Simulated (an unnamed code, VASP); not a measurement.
# BN in VASP and in the unnamed code

```
B N
1.0
     2.50651    0.00000    0.00000
    -1.25326    2.17070    0.00000
     0.00000    0.00000    5.94094
B N
2 2
Direct
  0.33333 0.66667 0.25000
  0.66667 0.33333 0.75000
  0.33333 0.66667 0.75000
  0.66667 0.33333 0.25000
```

Alike in both runs: task single point; functional LDA; k mesh 12 × 12 × 4; occupations gaussian, width 0.05 eV; no spin polarisation.

|  | VASP | unnamed code |
| --- | --- | --- |
| version | VASP 6.6.1 | unnamed code |
| potentials or method | VASP PAW LDA potentials, release 64 (B, N), cutoff 520 eV | scalar-relativistic, plane waves, PAW |
| valence electrons in the cell | 16 | 16 |

|  | VASP | unnamed code | unnamed code less VASP |
| --- | --- | --- | --- |
| gap on the k mesh at the Fermi level (eV) | 3.89 | 3.90 | +0.011 |
| least direct gap on the mesh (eV) | 4.15 | 4.16 | +0.011 |
| pressure (GPa) | -3.5 | -4.2 | -0.65 |
| traceless stress, the component that is largest in VASP (GPa) | 7.41 | 8.26 | +0.846 |

LDA's correlation is that of Perdew and Zunger in VASP and of Perdew and Wang (1992) in the unnamed code.

Time and hardware:

- unnamed code: 1.3 s of wall time on 1 thread of an Intel Xeon 6975P-C (Granite Rapids), started by `dft run input.yaml --threads 1 --pin off --max-ram 2048MiB --backend cpu --events-out ev --progress --plain --runs-dir out`.

Each run was timed once on a shared host, so it is rough. A time includes anything else that the run computed. The unnamed code was a development build.
